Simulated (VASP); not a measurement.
# Nb2Sb3F (I4/mmm) in VASP: single point with PBE

Aim: the single point of Nb2Sb3F with PBE.

All numbers are computed with VASP 6.6.1; they aren't measurements. Logs are shortened: lines on timing, memory, paths and dates and some standing lists are left out, and cuts for length are marked.

## (1) The cell of the first run

The structure is tetragonal, space group I4/mmm (No. 139). Conventional cell: a = 5.214 Å, b = 5.214 Å, c = 10.827 Å, α = 90.00°, β = 90.00°, γ = 90.00°. Within 3.7 Å of Nb (site symmetry mmm) lie 6 Sb at 2.61 to 3.51 Å and 2 F at 2.61 Å and 4 Nb at 3.69 Å. Within 3.1 Å of Sb (site symmetry 4mm) lie 1 F at 2.35 Å and 1 Sb at 3.06 Å. Within 3.4 Å of Sb (site symmetry 4/mmm) lie 4 Nb at 2.61 Å and 2 Sb at 3.06 Å. Within 3.1 Å of F (site symmetry 4/mmm) lie 2 Sb at 2.35 Å and 4 Nb at 2.61 Å.

The cell was generated, and may not be a known phase.

## (2) Single point, PBE

File INCAR:

```
PREC = Accurate
ENCUT = 600
EDIFF = 1E-6
ISMEAR = 0
SIGMA = 0.15
LREAL = False
LASPH = True
NELM = 120
ALGO = Normal
ISIF = 2
LWAVE = False
LCHARG = False
GGA = PE
NBANDS = 33
GGA_COMPAT = False
```

File KPOINTS:

```
Automatic mesh
0
Gamma
  3 3 3
```

File POSCAR:

```
Nb2Sb3F
1.0
   -2.6071156815      2.6071156815      5.4133805286
    2.6071156815     -2.6071156815      5.4133805286
    2.6071156815      2.6071156815     -5.4133805286
Nb Sb F
2 3 1
Direct
    0.5000000000      0.0000000000      0.5000000000
    0.0000000000      0.5000000000      0.5000000000
    0.7830464035      0.7830464035      0.0000000000
    0.2169535965      0.2169535965      0.0000000000
    0.5000000000      0.5000000000      0.0000000000
    0.0000000000      0.0000000000      0.0000000000
```

Potentials or basis: VASP PAW PBE potentials, release 64 (Nb_sv, Sb, F).

Started as:

```bash
> cat potpaw_PBE.64/Nb_sv/POTCAR potpaw_PBE.64/Sb/POTCAR potpaw_PBE.64/F/POTCAR > POTCAR
> mpirun -np 1 vasp_std > vasp.out
```

OUTCAR:

```text
PREC = Accurate
   ENCUT = 600
   EDIFF = 1E-6
   ISMEAR = 0
   LREAL = False
   LASPH = True
   NELM = 120
   ISIF = 2
   GGA = PE

 ion  position               nearest neighbor table
   1  0.500  0.000  0.500-   5 2.61   5 2.61
   2  0.000  0.500  0.500-   5 2.61   5 2.61
   3  0.783  0.783  0.000-   6 2.35   5 3.06   4 3.76   4 3.76   4 3.76   4 3.76
   4  0.217  0.217  0.000-   6 2.35   5 3.06   3 3.76   3 3.76   3 3.76   3 3.76
   5  0.500  0.500  0.000-   1 2.61   2 2.61   1 2.61   2 2.61   3 3.06   4 3.06
   6  0.000  0.000  0.000-   3 2.35   4 2.35

  LATTYP: Found a body centered tetragonal cell.
 ALAT       =     5.2142313630
 C/A-ratio  =     2.0763867775

  Lattice vectors:

 A1 = (  -2.6071156815,   2.6071156815,   5.4133805286)
 A2 = (   2.6071156815,  -2.6071156815,   5.4133805286)
 A3 = (   2.6071156815,   2.6071156815,  -5.4133805286)

Analysis of symmetry for initial positions (statically):
=====================================================================
 Subroutine PRICEL returns:
 Original cell was already a primitive cell.

 Routine SETGRP: Setting up the symmetry group for a
 body centered tetragonal supercell.

 Subroutine GETGRP returns: Found 16 space group operations
 (whereof 16 operations were pure point group operations)
 out of a pool of 16 trial point group operations.

The static configuration has the point symmetry D_4h.

Analysis of symmetry for dynamics (positions and initial velocities):
=====================================================================
 Subroutine PRICEL returns:
 Original cell was already a primitive cell.

 Routine SETGRP: Setting up the symmetry group for a
 body centered tetragonal supercell.

 Subroutine GETGRP returns: Found 16 space group operations
 (whereof 16 operations were pure point group operations)
 out of a pool of 16 trial point group operations.

The dynamic configuration has the point symmetry D_4h.

 Subroutine INISYM returns: Found 16 space group operations
 (whereof 16 operations are pure point group operations),
 and found     1 'primitive' translations

----------------------------------------------------------------------------------------

                                     Primitive cell

  volume of cell :     147.1801

  direct lattice vectors                    reciprocal lattice vectors
[... 78 lines left out ...]
   EDIFFG = 0.1E-04   stopping-criterion for IOM
   NSW    =      0    number of steps for IOM
   IBRION =     -1    ionic relax: 0-MD 1-quasi-New 2-CG
   NFREE  =      0    steps in history (QN), initial steepest desc. (CG)
   ISIF   =      2    stress and relaxation
   ISYM   =      2    0-nonsym 1-usesym 2-fastsym
   POTIM  = 0.5000    time-step for ionic-motion
   TEBEG  =    0.0;   TEEND  =   0.0 temperature during run
   PSTRESS=    0.0 pullay stress
   NELECT =      48.0000    total number of electrons
   NUPDOWN=      -1.0000    fix difference up-down
   EMIN   =  10.00;   EMAX   =-10.00  energy-range for DOS
   EFERMI =   0.00;   METHOD = LEGACY
   ISMEAR =     0;   SIGMA  =   0.15  broadening in eV -4-tet -1-fermi 0-gaus
   EFERMI_NEDOS =   21; number of points for ismear=-14 and -15
   IALGO  =     38    algorithm
   IMIX   =      4    mixing-type and parameters
     AMIX     =   0.40;   BMIX     =  1.00
     AMIX_MAG =   1.60;   BMIX_MAG =  1.00
  volume/ion in A,a.u.               =      24.53       165.54
  Fermi-wavevector in a.u.,A,eV,Ry     =   1.126866  2.129468 17.277038  1.269826
  Thomas-Fermi vector in A             =   2.263549
   LORBIT       =      0    0 simple, 1 ext, 2 COOP (PROOUT), +10 PAW based schemes
   GGA     = PE    functional components
   LHFCALC =     F    Hartree Fock is set to
   AEXX    =    0.0000 exact exchange contribution
   IVDW    =     0    specifies the selected vdW correction
   LEPSILON=     F    determine dielectric tensor
   LRPA    =     F    only Hartree local field effects (RPA)
 non-spin polarized calculation
 Gauss-broadening in eV      SIGMA  =   0.15
  energy-cutoff  :      600.00
  volume of cell :      147.18
 maximum number of plane-waves:      4930
 NGX is ok and might be reduce to    54

 number of electron      48.0000002 magnetization

 Free energy of the ion-electron system (eV)
  ---------------------------------------------------
  ext. energy  EPLUGINS =         0.00000000
  ---------------------------------------------------
  free energy    TOTEN  =       -31.04595241 eV

  energy without entropy =      -30.95253372  energy(sigma->0) =      -30.99924307

 E-fermi :   7.2365     XC(G=0): -10.0956

 val. band max:        7.1995792261   @ k =   0.3333   0.3333  -0.0000
 cond. band min:       7.2846183582   @ k =  -0.3333  -0.3333   0.3333
 fundamental gap:      0.0850391321
 Fermi energy:         7.2365277082

 k-point     1 :       0.0000    0.0000    0.0000
  band No.  band energies     occupation
      1     -48.3988      2.00000
      2     -48.3883      2.00000
      3     -24.5907      2.00000
      4     -24.5907      2.00000
      5     -24.4771      2.00000
      6     -24.4771      2.00000
[... 205 lines left out ...]
     32       9.7734      0.00000
     33       9.8116      0.00000

------------------------ aborting loop because EDIFF is reached ----------------------------------------

  FORCE on cell =-STRESS in cart. coord.  units (eV):
  Direction    XX          YY          ZZ          XY          YZ          ZX
  --------------------------------------------------------------------------------------
  -------------------------------------------------------------------------------------
  Total        0.3633259      0.3633259     -0.1528557      0.0000000      0.0000000      0.0000000
  in kB        3.9551032      3.9551032     -1.6639608      0.0000000      0.0000000      0.0000000
  external PRESSURE =       2.0820819 kB  Pullay stress =       0.0000000 kB

 VOLUME and BASIS-vectors are now :
 -----------------------------------------------------------------------------
  energy-cutoff  :      600.00
  volume of cell :      147.18
      direct lattice vectors                 reciprocal lattice vectors
    -2.607115681  2.607115681  5.413380529     0.000000000  0.191782821  0.092363727
     2.607115681 -2.607115681  5.413380529     0.191782821  0.000000000  0.092363727
     2.607115681  2.607115681 -5.413380529     0.191782821  0.191782821  0.000000000

 POSITION                                       TOTAL-FORCE (eV/Angst)
 -----------------------------------------------------------------------------------
      0.00000      2.60712      0.00000         0.000000      0.000000      0.000000
      2.60712      0.00000      0.00000         0.000000      0.000000      0.000000
      0.00000      0.00000      8.47786         0.000000      0.000000      0.071419
      0.00000      0.00000      2.34890        -0.000000     -0.000000     -0.071419
      0.00000      0.00000      5.41338         0.000000      0.000000      0.000000
      0.00000      0.00000      0.00000         0.000000      0.000000      0.000000
 -----------------------------------------------------------------------------------
    total drift:                                0.000000      0.000000     -0.000000

  FREE ENERGIE OF THE ION-ELECTRON SYSTEM (eV)
  ---------------------------------------------------
  free  energy   TOTEN  =       -31.0459524150 eV

  energy  without entropy=      -30.9525337169  energy(sigma->0) =      -30.99924307
```

OSZICAR:

```text
N       E                     dE             d eps       ncg     rms          rms(c)
DAV:   1     0.479563292248E+03    0.47956E+03   -0.23118E+04   396   0.147E+03
DAV:   2     0.905177139720E+01   -0.47051E+03   -0.44998E+03   544   0.456E+02
DAV:   3    -0.298281559530E+02   -0.38880E+02   -0.37404E+02   600   0.111E+02
DAV:   4    -0.335603045176E+02   -0.37321E+01   -0.36694E+01   688   0.338E+01
DAV:   5    -0.336969373377E+02   -0.13663E+00   -0.13631E+00   600   0.426E+00    0.106E+01
DAV:   6    -0.324210978756E+02    0.12758E+01   -0.15465E+01   592   0.237E+01    0.742E+00
DAV:   7    -0.311352317774E+02    0.12859E+01   -0.49091E+00   606   0.127E+01    0.352E+00
DAV:   8    -0.310519315441E+02    0.83300E-01   -0.50604E-01   662   0.431E+00    0.157E+00
DAV:   9    -0.310451063325E+02    0.68252E-02   -0.59981E-02   552   0.150E+00    0.731E-01
DAV:  10    -0.310460357722E+02   -0.92944E-03   -0.18076E-02   518   0.740E-01    0.165E-01
DAV:  11    -0.310458844721E+02    0.15130E-03   -0.26192E-03   656   0.292E-01    0.106E-01
DAV:  12    -0.310459554272E+02   -0.70955E-04   -0.33104E-04   520   0.120E-01    0.276E-02
DAV:  13    -0.310459517255E+02    0.37017E-05   -0.40391E-05   567   0.470E-02    0.896E-03
DAV:  14    -0.310459524150E+02   -0.68947E-06   -0.99536E-06   440   0.185E-02
   1 F= -.31045952E+02 E0= -.30999243E+02  d E =-.934187E-01
```

It took 2.3 min on 1 thread of Intel Xeon 8481C, shared host; peak memory 0.38 GiB.

Results:

- Free energy: -31.0460 eV
- Pressure: 0.2 GPa
- Largest force: 0.071 eV/Å
- Band gap on the k mesh: zero (bands 24 and 25 overlap by 0.41 eV)

Forces on the atoms (eV/Å):
```
Nb   0.000  0.000  0.000
Nb   0.000  0.000  0.000
Sb   0.000  0.000  0.071
Sb   0.000  0.000 -0.071
Sb   0.000  0.000  0.000
F    0.000  0.000  0.000
```

Stress tensor (GPa, compression positive):
```
 0.40  0.00  0.00
 0.00  0.40  0.00
 0.00  0.00 -0.17
```

Caveat: the k points lie up to 0.45 Å⁻¹ apart; spin-orbit coupling is left out, which moves the levels of the heavy elements.

The gap in the log of VASP goes by the Fermi energy; the results here count the filled bands.